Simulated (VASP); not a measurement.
# Y (P6_3/mmc) in VASP: single point with PBE+D3(BJ)

Aim: the single point of Y with PBE+D3(BJ).

Everything below comes from runs of VASP 6.6.1. Logs are shortened: lines on timing, memory, paths and dates and some standing lists are left out, and cuts for length are marked.

### Step 1. The cell of the first run

The structure is hexagonal, space group P6_3/mmc (No. 194). The conventional cell has a = 3.606 Å, b = 3.606 Å, c = 5.595 Å, α = 90.00°, β = 90.00°, γ = 120.00°. Y (site symmetry -6m2) has 12 Y at 3.49 to 3.61 Å within 4.6 Å.

### Step 2. Single point, PBE+D3(BJ)

File INCAR:

```
SYSTEM = Y
PREC = Accurate
ENCUT = 500
EDIFF = 1E-6
ISMEAR = 0
SIGMA = 0.1
LREAL = .False.
LASPH = .True.
NELM = 120
ALGO = Normal
ISIF = 2
LWAVE = .False.
LCHARG = .True.
GGA = PE
IVDW = 12
LELF = .True.
LVHAR = .True.
NBANDS = 18
GGA_COMPAT = .False.
```

File KPOINTS:

```
regular mesh
0
Gamma
  15 15 8
  0 0 0
```

File POSCAR:

```
Y
1.0
    3.6059438903      0.0000000000      0.0000000000
   -1.8029719452      3.1228390136      0.0000000000
    0.0000000000      0.0000000000      5.5950249349
Y
2
Direct
    0.3333333333      0.6666666667      0.2500000000
    0.6666666667      0.3333333333      0.7500000000
```

Potentials or basis: VASP PAW PBE potentials, release 64 (Y_sv).

Command:

```sh
$ cat potpaw_PBE.64/Y_sv/POTCAR > POTCAR
$ mpirun -np 1 vasp_std > vasp.out
```

OUTCAR:

```text
SYSTEM = Y
   PREC = Accurate
   ENCUT = 500
   EDIFF = 1E-6
   ISMEAR = 0
   LREAL = .False.
   LASPH = .True.
   NELM = 120
   ISIF = 2
   GGA = PE
   IVDW = 12
 IVDW          = 12

 ion  position               nearest neighbor table
   1  0.333  0.667  0.250-   2 3.49   2 3.49   2 3.49   2 3.49   2 3.49   2 3.49
   2  0.667  0.333  0.750-   1 3.49   1 3.49   1 3.49   1 3.49   1 3.49   1 3.49

  LATTYP: Found a hexagonal cell.
 ALAT       =     3.6059438903
 C/A-ratio  =     1.5516117569

  Lattice vectors:

 A1 = (   3.6059438903,   0.0000000000,   0.0000000000)
 A2 = (  -1.8029719452,   3.1228390136,   0.0000000000)
 A3 = (   0.0000000000,   0.0000000000,   5.5950249349)

Analysis of symmetry for initial positions (statically):
=====================================================================
 Subroutine PRICEL returns:
 Original cell was already a primitive cell.

 Routine SETGRP: Setting up the symmetry group for a
 hexagonal supercell.

 Subroutine GETGRP returns: Found 24 space group operations
 (whereof 12 operations were pure point group operations)
 out of a pool of 24 trial point group operations.

The static configuration has the point symmetry D_3d.
 The point group associated with its full space group is D_6h.

Analysis of symmetry for dynamics (positions and initial velocities):
=====================================================================
 Subroutine PRICEL returns:
 Original cell was already a primitive cell.

 Routine SETGRP: Setting up the symmetry group for a
 hexagonal supercell.

 Subroutine GETGRP returns: Found 24 space group operations
 (whereof 12 operations were pure point group operations)
 out of a pool of 24 trial point group operations.

The dynamic configuration has the point symmetry D_3d.
 The point group associated with its full space group is D_6h.

 Subroutine INISYM returns: Found 24 space group operations
 (whereof 12 operations are pure point group operations),
 and found     1 'primitive' translations

----------------------------------------------------------------------------------------

                                     Primitive cell

  volume of cell :      63.0044

  direct lattice vectors                    reciprocal lattice vectors
[... 83 lines left out ...]
   LSORBIT =      F    spin-orbit coupling
   LASPH  =      T    aspherical Exc in radial PAW
   ENCUT  =  500.0 eV  36.75 Ry    6.06 a.u.   6.57  6.57 10.20*2*pi/ulx,y,z
   NELM   =    120;   NELMIN=  2; NELMDL= -5     # of ELM steps
   EDIFF  = 0.1E-05   stopping-criterion for ELM
   LREAL  =      F    real-space projection
   EDIFFG = 0.1E-04   stopping-criterion for IOM
   NSW    =      0    number of steps for IOM
   IBRION =     -1    ionic relax: 0-MD 1-quasi-New 2-CG
   NFREE  =      0    steps in history (QN), initial steepest desc. (CG)
   ISIF   =      2    stress and relaxation
   ISYM   =      2    0-nonsym 1-usesym 2-fastsym
   POTIM  = 0.5000    time-step for ionic-motion
   TEBEG  =    0.0;   TEEND  =   0.0 temperature during run
   PSTRESS=    0.0 pullay stress
   NELECT =      22.0000    total number of electrons
   NUPDOWN=      -1.0000    fix difference up-down
   EMIN   =  10.00;   EMAX   =-10.00  energy-range for DOS
   EFERMI =   0.00;   METHOD = LEGACY
   ISMEAR =     0;   SIGMA  =   0.10  broadening in eV -4-tet -1-fermi 0-gaus
   EFERMI_NEDOS =   21; number of points for ismear=-14 and -15
   IALGO  =     38    algorithm
   IMIX   =      4    mixing-type and parameters
     AMIX     =   0.40;   BMIX     =  1.00
     AMIX_MAG =   1.60;   BMIX_MAG =  1.00
  volume/ion in A,a.u.               =      31.50       212.59
  Fermi-wavevector in a.u.,A,eV,Ry     =   1.152813  2.178501 18.081841  1.328978
  Thomas-Fermi vector in A             =   2.289461
   LORBIT       =      0    0 simple, 1 ext, 2 COOP (PROOUT), +10 PAW based schemes
   GGA     = PE    functional components
   LHFCALC =     F    Hartree Fock is set to
   AEXX    =    0.0000 exact exchange contribution
   IVDW    =    12    specifies the selected vdW correction
   LEPSILON=     F    determine dielectric tensor
   LRPA    =     F    only Hartree local field effects (RPA)
 non-spin polarized calculation
 Gauss-broadening in eV      SIGMA  =   0.10
  energy-cutoff  :      500.00
  volume of cell :       63.00
 maximum number of plane-waves:      1641
 NGX is ok and might be reduce to    28

 number of electron      22.0000002 magnetization

 Free energy of the ion-electron system (eV)
  ---------------------------------------------------
  ext. energy  EPLUGINS =         0.00000000
  ---------------------------------------------------
  free energy    TOTEN  =       -12.86319403 eV

  energy without entropy =      -12.84579663  energy(sigma->0) =      -12.85449533

 E-fermi :   3.1994     XC(G=0):  -9.5885

 val. band max:        3.1940086993   @ k =   0.3333   0.2667   0.3750
 cond. band min:       3.2072737268   @ k =   0.4000  -0.0000   0.0000
 fundamental gap:      0.0132650276
 Fermi energy:         3.1994084512

 k-point     1 :       0.0000    0.0000    0.0000
  band No.  band energies     occupation
      1     -39.3833      2.00000
      2     -39.2919      2.00000
      3     -19.7188      2.00000
      4     -19.1735      2.00000
      5     -19.1735      2.00000
      6     -19.0663      2.00000
[... 481 lines left out ...]
      5     -19.3817      2.00000
      6     -19.3757      2.00000
[... 10 lines left out ...]
     17       8.3412      0.00000
     18       8.6559      0.00000

 [... further k-points ...]

------------------------ aborting loop because EDIFF is reached ----------------------------------------

 Edisp (eV)   -0.69930

 E8    (eV) :    -0.3688

  FORCE on cell =-STRESS in cart. coord.  units (eV):
  Direction    XX          YY          ZZ          XY          YZ          ZX
  --------------------------------------------------------------------------------------
  -------------------------------------------------------------------------------------
  Total      -0.05719    -0.05719    -0.05253     0.00000     0.00000     0.00000
  in kB      -1.45438    -1.45438    -1.33589     0.00000     0.00000     0.00000
  external pressure =       -1.41 kB  Pullay stress =        0.00 kB

 VOLUME and BASIS-vectors are now :
 -----------------------------------------------------------------------------
  energy-cutoff  :      500.00
  volume of cell :       63.00
      direct lattice vectors                 reciprocal lattice vectors
     3.605943890  0.000000000  0.000000000     0.277319900  0.160110719  0.000000000
    -1.802971945  3.122839014  0.000000000     0.000000000  0.320221438  0.000000000
     0.000000000  0.000000000  5.595024935     0.000000000  0.000000000  0.178730213

 POSITION                                       TOTAL-FORCE (eV/Angst)
 -----------------------------------------------------------------------------------
     -0.00000      2.08189      1.39876         0.000000     -0.000000      0.000000
      1.80297      1.04095      4.19627        -0.000000      0.000000      0.000000
 -----------------------------------------------------------------------------------
    total drift:                               -0.000000      0.000000     -0.000000

  FREE ENERGIE OF THE ION-ELECTRON SYSTEM (eV)
  ---------------------------------------------------
  free  energy   TOTEN  =       -13.5624923071 eV

  energy  without entropy=      -13.5450949093  energy(sigma->0) =      -13.55379361
```

It took 2.3 min on 1 thread of Intel Xeon 8481C, shared host; peak memory 0.29 GiB.

What came out:

| Quantity | Value |
| --- | --- |
| Free energy | -13.5625 eV |
| Pressure | -0.1 GPa |
| Band gap on the k mesh | zero (bands 11 and 12 overlap by 1.56 eV) |
| Dispersion energy per atom | -0.350 eV |
